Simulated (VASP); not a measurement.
# Rh (Fm-3m) in VASP: a series of runs

The runs below take Rh through electric field gradients, with PBE.

Program: VASP 6.6.1. These are calculated values, not measurements. Logs are shortened: lines on timing, memory, paths and dates and some standing lists are left out, and cuts for length are marked.

## (1) The cell of the first run

It takes space group Fm-3m (No. 225, cubic). Conventional cell: a = 3.856 Å, b = 3.856 Å, c = 3.856 Å, α = 90.00°, β = 90.00°, γ = 90.00°. Rh (site symmetry m-3m) has 12 Rh at 2.73 Å within 3.6 Å.

## (2) Electric field gradients, PBE (volume scaled by 1.02)

Contents of INCAR:

```
SYSTEM = Rh
ALGO = Normal
EDIFF = 1E-8
ENCUT = 520
GGA = PE
ISIF = 2
ISMEAR = -1
LASPH = .True.
LCHARG = .False.
LEFG = .True.
LREAL = .False.
LWAVE = .False.
NBANDS = 14
NELM = 80
PREC = Accurate
SIGMA = 0.05
```

Contents of KPOINTS:

```
k-points
0
Gamma
  16 16 16
  0 0 0
```

Contents of POSCAR:

```
Rh
1.0
    0.0000000000      1.9279725712      1.9279725712
    1.9279725712      0.0000000000      1.9279725712
    1.9279725712      1.9279725712      0.0000000000
Rh
1
Direct
    0.0000000000      0.0000000000      0.0000000000
```

Potentials or basis: VASP PAW PBE potentials, release 64 (Rh_pv).

Command:

```
> cat potpaw_PBE.64/Rh_pv/POTCAR > POTCAR
> mpirun -np 1 vasp_std > vasp.out
```

OUTCAR:

```text
SYSTEM = Rh
   EDIFF = 1E-8
   ENCUT = 520
   GGA = PE
   ISIF = 2
   ISMEAR = -1
   LASPH = .True.
   LREAL = .False.
   NELM = 80
   PREC = Accurate

 ion  position               nearest neighbor table
   1  0.000  0.000  0.000-

  LATTYP: Found a face centered cubic cell.
 ALAT       =     3.8559451424

  Lattice vectors:

 A1 = (   0.0000000000,   1.9279725712,   1.9279725712)
 A2 = (   1.9279725712,   0.0000000000,   1.9279725712)
 A3 = (   1.9279725712,   1.9279725712,   0.0000000000)

Analysis of symmetry for initial positions (statically):
=====================================================================
 Subroutine PRICEL returns:
 Original cell was already a primitive cell.

 Routine SETGRP: Setting up the symmetry group for a
 face centered cubic supercell.

 Subroutine GETGRP returns: Found 48 space group operations
 (whereof 48 operations were pure point group operations)
 out of a pool of 48 trial point group operations.

The static configuration has the point symmetry O_h .

Analysis of symmetry for dynamics (positions and initial velocities):
=====================================================================
 Subroutine PRICEL returns:
 Original cell was already a primitive cell.

 Routine SETGRP: Setting up the symmetry group for a
 face centered cubic supercell.

 Subroutine GETGRP returns: Found 48 space group operations
 (whereof 48 operations were pure point group operations)
 out of a pool of 48 trial point group operations.

The dynamic configuration has the point symmetry O_h .

 Subroutine INISYM returns: Found 48 space group operations
 (whereof 48 operations are pure point group operations),
 and found     1 'primitive' translations

----------------------------------------------------------------------------------------

                                     Primitive cell

  volume of cell :      14.3328

  direct lattice vectors                    reciprocal lattice vectors
     0.000000000  1.927972571  1.927972571    -0.259339789  0.259339789  0.259339789
     1.927972571  0.000000000  1.927972571     0.259339789 -0.259339789  0.259339789
     1.927972571  1.927972571  0.000000000     0.259339789  0.259339789 -0.259339789

  length of vectors
     2.726564958  2.726564958  2.726564958     0.449189691  0.449189691  0.449189691

  position of ions in fractional coordinates (direct lattice)
     0.000000000  0.000000000  0.000000000

  ion indices of the primitive-cell ions
   primitive index   ion index
                 1           1

----------------------------------------------------------------------------------------

 KPOINTS: k-points

Automatic generation of k-mesh.
 Grid dimensions read from file:
 generate k-points for:   16   16   16

 Generating k-lattice:

  Cartesian coordinates                     Fractional coordinates (reciprocal lattice)
    -0.016208737  0.016208737  0.016208737     0.062500000  0.000000000  0.000000000
     0.016208737 -0.016208737  0.016208737     0.000000000  0.062500000  0.000000000
     0.016208737  0.016208737 -0.016208737     0.000000000  0.000000000  0.062500000

  Length of vectors
     0.028074356  0.028074356  0.028074356

  Shift w.r.t. Gamma in fractional coordinates (k-lattice)
     0.000000000  0.000000000  0.000000000

 Subroutine IBZKPT returns following result:
 ===========================================

 Found    145 irreducible k-points:

 Following reciprocal coordinates:
            Coordinates               Weight
  0.000000  0.000000  0.000000      1.000000
  0.062500  0.000000  0.000000      8.000000
  0.125000  0.000000  0.000000      8.000000
  0.187500  0.000000  0.000000      8.000000
  0.250000  0.000000  0.000000      8.000000
  0.312500  0.000000  0.000000      8.000000
[... 16 lines left out ...]
 -0.125000  0.062500  0.000000     24.000000
 -0.062500  0.062500  0.000000     12.000000
 [... further k-points ...]
   k-points           NKPTS =    145   k-points in BZ     NKDIM =    145   number of bands    NBANDS=     14
   number of dos      NEDOS =    301   number of ions     NIONS =      1
   total plane-waves  NPLWV =   8000
   dimension x,y,z NGX =    20 NGY =   20 NGZ =   20
   dimension x,y,z NGXF=    40 NGYF=   40 NGZF=   40
   ions per type =               1
   NGX,Y,Z   is equivalent  to a cutoff of  12.19, 12.19, 12.19 a.u.
   NGXF,Y,Z  is equivalent  to a cutoff of  24.39, 24.39, 24.39 a.u.
 SYSTEM =  Rh
   PREC   = accura    normal or accurate (medium, high low for compatibility)
   ISTART =      0    job   : 0-new  1-cont  2-samecut
   ICHARG =      2    charge: 1-file 2-atom 10-const
   ISPIN  =      1    spin polarized calculation?
   LNONCOLLINEAR =      F non collinear calculations
   LSORBIT =      F    spin-orbit coupling
   LASPH  =      T    aspherical Exc in radial PAW
   ENCUT  =  520.0 eV  38.22 Ry    6.18 a.u.   5.07  5.07  5.07*2*pi/ulx,y,z
   NELM   =     80;   NELMIN=  2; NELMDL= -5     # of ELM steps
   EDIFF  = 0.1E-07   stopping-criterion for ELM
   LREAL  =      F    real-space projection
   EDIFFG = 0.1E-06   stopping-criterion for IOM
   NSW    =      0    number of steps for IOM
   IBRION =     -1    ionic relax: 0-MD 1-quasi-New 2-CG
   NFREE  =      0    steps in history (QN), initial steepest desc. (CG)
   ISIF   =      2    stress and relaxation
   ISYM   =      2    0-nonsym 1-usesym 2-fastsym
   POTIM  = 0.5000    time-step for ionic-motion
   TEBEG  =    0.0;   TEEND  =   0.0 temperature during run
   PSTRESS=    0.0 pullay stress
   NELECT =      15.0000    total number of electrons
   NUPDOWN=      -1.0000    fix difference up-down
   EMIN   =  10.00;   EMAX   =-10.00  energy-range for DOS
   EFERMI =   0.00;   METHOD = LEGACY
   ISMEAR =    -1;   SIGMA  =   0.05  broadening in eV -4-tet -1-fermi 0-gaus
   EFERMI_NEDOS =   21; number of points for ismear=-14 and -15
   IALGO  =     38    algorithm
   IMIX   =      4    mixing-type and parameters
     AMIX     =   0.40;   BMIX     =  1.00
     AMIX_MAG =   1.60;   BMIX_MAG =  1.00
  volume/ion in A,a.u.               =      14.33        96.72
  Fermi-wavevector in a.u.,A,eV,Ry     =   1.662115  3.140942 37.587812  2.762626
  Thomas-Fermi vector in A             =   2.749061
   LORBIT       =      0    0 simple, 1 ext, 2 COOP (PROOUT), +10 PAW based schemes
   GGA     = PE    functional components
   LHFCALC =     F    Hartree Fock is set to
   AEXX    =    0.0000 exact exchange contribution
   IVDW    =     0    specifies the selected vdW correction
   LEPSILON=     F    determine dielectric tensor
   LRPA    =     F    only Hartree local field effects (RPA)
 non-spin polarized calculation
  energy-cutoff  :      520.00
  volume of cell :       14.33
 maximum number of plane-waves:       396
   NGX = 11   NGY = 11   NGZ = 11

 number of electron      14.9999997 magnetization

 Free energy of the ion-electron system (eV)
  ---------------------------------------------------
  ext. energy  EPLUGINS =         0.00000000
  ---------------------------------------------------
  free energy    TOTEN  =        -7.25993394 eV

  energy without entropy =       -7.24712424  energy(sigma->0) =       -7.25352909

 E-fermi :  11.1464     XC(G=0): -13.7642

 val. band max:       11.1434645089   @ k =  -0.3750   0.2500   0.0000
 cond. band min:      11.1474415905   @ k =  -0.3750   0.0625   0.0000
 fundamental gap:      0.0039770816
 Fermi energy:        11.1464124532

 k-point     1 :       0.0000    0.0000    0.0000
  band No.  band energies     occupation
      1     -35.1494      2.00000
      2     -35.1494      2.00000
      3     -35.1494      2.00000
      4       3.5016      2.00000
      5       8.2726      2.00000
      6       8.2726      2.00000
      7       8.2726      2.00000
      8      10.2251      2.00000
      9      10.2251      2.00000
     10      27.1723      0.00000
     11      31.8135      0.00000
     12      32.3988      0.00000
     13      32.3988      0.00000
     14      32.3988      0.00000

 k-point     2 :       0.0625    0.0000    0.0000
  band No.  band energies     occupation
      1     -35.1742      2.00000
      2     -35.1527      2.00000
      3     -35.1527      2.00000
      4       3.6529      2.00000
      5       8.2080      2.00000
      6       8.3304      2.00000
      7       8.3304      2.00000
      8      10.1938      2.00000
      9      10.1938      2.00000
     10      27.3814      0.00000
[... 362 lines left out ...]
 k-point    24 :      -0.0625    0.0625    0.0000
  band No.  band energies     occupation
      1     -35.2090      2.00000
      2     -35.1675      2.00000
      3     -35.1541      2.00000
      4       3.8981      2.00000
      5       8.0868      2.00000
      6       8.4101      2.00000
      7       8.4543      2.00000
      8      10.0529      2.00000
      9      10.2499      2.00000
     10      27.7039      0.00000
     11      30.7159      0.00000
     12      31.8154      0.00000
     13      32.3982      0.00000
     14      33.2149      0.00000

 [... further k-points ...]

------------------------ aborting loop because EDIFF is reached ----------------------------------------

  FORCE on cell =-STRESS in cart. coord.  units (eV):
  Direction    XX          YY          ZZ          XY          YZ          ZX
  --------------------------------------------------------------------------------------
  -------------------------------------------------------------------------------------
  Total       -0.4288687     -0.4288687     -0.4288687     -0.0000000     -0.0000000      0.0000000
  in kB      -47.9404764    -47.9404764    -47.9404764     -0.0000000     -0.0000000      0.0000000
  external PRESSURE =     -47.9404764 kB  Pullay stress =       0.0000000 kB

 VOLUME and BASIS-vectors are now :
 -----------------------------------------------------------------------------
  energy-cutoff  :      520.00
  volume of cell :       14.33
      direct lattice vectors                 reciprocal lattice vectors
     0.000000000  1.927972571  1.927972571    -0.259339789  0.259339789  0.259339789
     1.927972571  0.000000000  1.927972571     0.259339789 -0.259339789  0.259339789
     1.927972571  1.927972571  0.000000000     0.259339789  0.259339789 -0.259339789

 POSITION                                       TOTAL-FORCE (eV/Angst)
 -----------------------------------------------------------------------------------
      0.00000      0.00000      0.00000         0.000000      0.000000      0.000000
 -----------------------------------------------------------------------------------
    total drift:                                0.000000      0.000000      0.000000

  FREE ENERGIE OF THE ION-ELECTRON SYSTEM (eV)
  ---------------------------------------------------
  free  energy   TOTEN  =        -7.2599339405 eV

  energy  without entropy=       -7.2471242378  energy(sigma->0) =       -7.25352909

 Electric field gradients (V/A^2)
---------------------------------------------------------------------
 ion       V_xx      V_yy      V_zz      V_xy      V_xz      V_yz
---------------------------------------------------------------------
   1      -0.000    -0.000     0.000    -0.000    -0.000    -0.000
---------------------------------------------------------------------

 Electric field gradients after diagonalization (V/A^2)
 (convention: |V_zz| > |V_xx| > |V_yy|)
----------------------------------------------------------------------
 ion       V_xx      V_yy      V_zz     asymmetry (V_yy - V_xx)/ V_zz
----------------------------------------------------------------------
   1       0.000     0.000    -0.000       0.000
----------------------------------------------------------------------

           NMR quadrupolar parameters

 Cq : quadrupolar parameter    Cq=e*Q*V_zz/h
 eta: asymmetry parameters     (V_yy - V_xx)/ V_zz
 Q  : nuclear electric quadrupole moment in mb (millibarn)
----------------------------------------------------------------------
 ion       Cq(MHz)       eta       Q (mb)
----------------------------------------------------------------------
   1      -0.000       0.000       1.000
----------------------------------------------------------------------
```

It took 33 s on 1 thread of AMD EPYC 7R13, shared host; peak memory 0.14 GiB.

Results:

```
Free energy : -7.2599 eV
Pressure    : -4.8 GPa
```

Caveat: without QUAD_EFG the Cq values of the log hold for a quadrupole moment of 1 mb, not for the nuclei.

## (3) Electric field gradients, PBE (volume scaled by 1.04)

Contents of INCAR:

```
SYSTEM = Rh
PREC     = Accurate       ! precision mode
ENCUT    = 520            ! plane-wave cutoff, eV
EDIFF    = 1E-8           ! SCF threshold, eV
ISMEAR   = -1             ! smearing method
SIGMA    = 0.05           ! smearing width, eV
LREAL    = .False.        ! projectors in reciprocal space
LASPH    = .True.         ! aspherical terms in the spheres
NELM     = 100            ! most SCF steps
ALGO     = Normal         ! electronic algorithm
ISIF     = 2              ! what is computed and relaxed
LWAVE    = .False.        ! write WAVECAR
LCHARG   = .False.        ! write CHGCAR
GGA      = PE             ! functional
LEFG     = .True.       
NBANDS   = 14             ! bands
```

Contents of KPOINTS:

```
Automatic mesh
0
Gamma
  16 16 16
  0 0 0
```

Contents of POSCAR:

```
Rh
1.0
    0.0000000000      1.9404922244      1.9404922244
    1.9404922244      0.0000000000      1.9404922244
    1.9404922244      1.9404922244      0.0000000000
Rh
1
Direct
    0.0000000000      0.0000000000      0.0000000000
```

Potentials or basis: VASP PAW PBE potentials, release 64 (Rh_pv).

Command:

```
> cat potpaw_PBE.64/Rh_pv/POTCAR > POTCAR
> mpirun -np 1 vasp_std > vasp.out
```

OUTCAR:

```text
SYSTEM = Rh
   PREC = Accurate
   ENCUT = 520
   EDIFF = 1E-8
   ISMEAR = -1
   LREAL = .False.
   LASPH = .True.
   NELM = 100
   ISIF = 2
   GGA = PE

 ion  position               nearest neighbor table
   1  0.000  0.000  0.000-

  LATTYP: Found a face centered cubic cell.
 ALAT       =     3.8809844488

  Lattice vectors:

 A1 = (   0.0000000000,   1.9404922244,   1.9404922244)
 A2 = (   1.9404922244,   0.0000000000,   1.9404922244)
 A3 = (   1.9404922244,   1.9404922244,   0.0000000000)

Analysis of symmetry for initial positions (statically):
=====================================================================
 Subroutine PRICEL returns:
 Original cell was already a primitive cell.

 Routine SETGRP: Setting up the symmetry group for a
 face centered cubic supercell.

 Subroutine GETGRP returns: Found 48 space group operations
 (whereof 48 operations were pure point group operations)
 out of a pool of 48 trial point group operations.

The static configuration has the point symmetry O_h .

Analysis of symmetry for dynamics (positions and initial velocities):
=====================================================================
 Subroutine PRICEL returns:
 Original cell was already a primitive cell.

 Routine SETGRP: Setting up the symmetry group for a
 face centered cubic supercell.

 Subroutine GETGRP returns: Found 48 space group operations
 (whereof 48 operations were pure point group operations)
 out of a pool of 48 trial point group operations.

The dynamic configuration has the point symmetry O_h .
[... 161 lines left out ...]
      9       9.9132      2.00000
     10      26.8377      0.00000
     11      31.5322      0.00000
     12      31.9561      0.00000
     13      31.9561      0.00000
     14      31.9561      0.00000
[... 377 lines left out ...]
      1     -35.5100      2.00000
      2     -35.4713      2.00000
      3     -35.4588      2.00000
      4       3.6931      2.00000
      5       7.8408      2.00000
      6       8.1541      2.00000
      7       8.1968      2.00000
      8       9.7475      2.00000
      9       9.9377      2.00000
     10      27.3463      0.00000
     11      30.2774      0.00000
     12      31.5345      0.00000
     13      31.9310      0.00000
     14      32.7545      0.00000

 [... further k-points ...]

------------------------ aborting loop because EDIFF is reached ----------------------------------------

  FORCE on cell =-STRESS in cart. coord.  units (eV):
  Direction    XX          YY          ZZ          XY          YZ          ZX
  --------------------------------------------------------------------------------------
  -------------------------------------------------------------------------------------
  Total       -0.8255909     -0.8255909     -0.8255909      0.0000000      0.0000000      0.0000000
  in kB      -90.5127518    -90.5127518    -90.5127518      0.0000000      0.0000000      0.0000000
  external PRESSURE =     -90.5127518 kB  Pullay stress =       0.0000000 kB

 VOLUME and BASIS-vectors are now :
 -----------------------------------------------------------------------------
  energy-cutoff  :      520.00
  volume of cell :       14.61
      direct lattice vectors                 reciprocal lattice vectors
     0.000000000  1.940492224  1.940492224    -0.257666583  0.257666583  0.257666583
     1.940492224  0.000000000  1.940492224     0.257666583 -0.257666583  0.257666583
     1.940492224  1.940492224  0.000000000     0.257666583  0.257666583 -0.257666583

 POSITION                                       TOTAL-FORCE (eV/Angst)
 -----------------------------------------------------------------------------------
      0.00000      0.00000      0.00000         0.000000     -0.000000      0.000000
 -----------------------------------------------------------------------------------
    total drift:                                0.000000      0.000000      0.000000

  FREE ENERGIE OF THE ION-ELECTRON SYSTEM (eV)
  ---------------------------------------------------
  free  energy   TOTEN  =        -7.2478830699 eV

  energy  without entropy=       -7.2346836445  energy(sigma->0) =       -7.24128336

 Electric field gradients (V/A^2)
---------------------------------------------------------------------
 ion       V_xx      V_yy      V_zz      V_xy      V_xz      V_yz
---------------------------------------------------------------------
   1       0.000     0.000     0.000    -0.001    -0.001    -0.001
---------------------------------------------------------------------

 Electric field gradients after diagonalization (V/A^2)
 (convention: |V_zz| > |V_xx| > |V_yy|)
----------------------------------------------------------------------
 ion       V_xx      V_yy      V_zz     asymmetry (V_yy - V_xx)/ V_zz
----------------------------------------------------------------------
   1       0.001     0.001    -0.001       0.000
----------------------------------------------------------------------

           NMR quadrupolar parameters

 Cq : quadrupolar parameter    Cq=e*Q*V_zz/h
 eta: asymmetry parameters     (V_yy - V_xx)/ V_zz
 Q  : nuclear electric quadrupole moment in mb (millibarn)
----------------------------------------------------------------------
 ion       Cq(MHz)       eta       Q (mb)
----------------------------------------------------------------------
   1      -0.000       0.000       1.000
----------------------------------------------------------------------
```

OSZICAR:

```text
N       E                     dE             d eps       ncg     rms          rms(c)
DAV:   1     0.121052134846E+03    0.12105E+03   -0.88681E+03  4076   0.113E+03
DAV:   2    -0.616134626833E+01   -0.12721E+03   -0.12128E+03  4468   0.339E+02
DAV:   3    -0.774587834218E+01   -0.15845E+01   -0.15818E+01  4840   0.417E+01
DAV:   4    -0.775204565199E+01   -0.61673E-02   -0.61664E-02  4762   0.266E+00
DAV:   5    -0.775210493884E+01   -0.59287E-04   -0.59279E-04  4852   0.232E-01    0.871E+00
DAV:   6    -0.726203421388E+01    0.49007E+00   -0.89661E-01  4390   0.128E+01    0.287E+00
DAV:   7    -0.725096491849E+01    0.11069E-01   -0.17297E-02  4750   0.129E+00    0.145E+00
DAV:   8    -0.724795398833E+01    0.30109E-02   -0.27457E-03  4378   0.697E-01    0.116E-01
DAV:   9    -0.724788109290E+01    0.72895E-04   -0.74151E-05  4402   0.117E-01    0.113E-02
DAV:  10    -0.724788313376E+01   -0.20409E-05   -0.34272E-06  4714   0.222E-02    0.210E-03
DAV:  11    -0.724788307814E+01    0.55612E-07   -0.20462E-07  4768   0.603E-03    0.675E-04
DAV:  12    -0.724788306991E+01    0.82359E-08   -0.70802E-09  3008   0.119E-03
   1 F= -.72478831E+01 E0= -.72412834E+01  d E =-.131994E-01
```

Run time: 26 s. Hardware: 1 thread of AMD EPYC 7R13, shared host; peak memory 0.14 GiB.

What came out:

```yaml
Free_energy: -7.2479 eV
Pressure: -9.1 GPa
```

Caveat: without QUAD_EFG the Cq values of the log hold for a quadrupole moment of 1 mb, not for the nuclei.
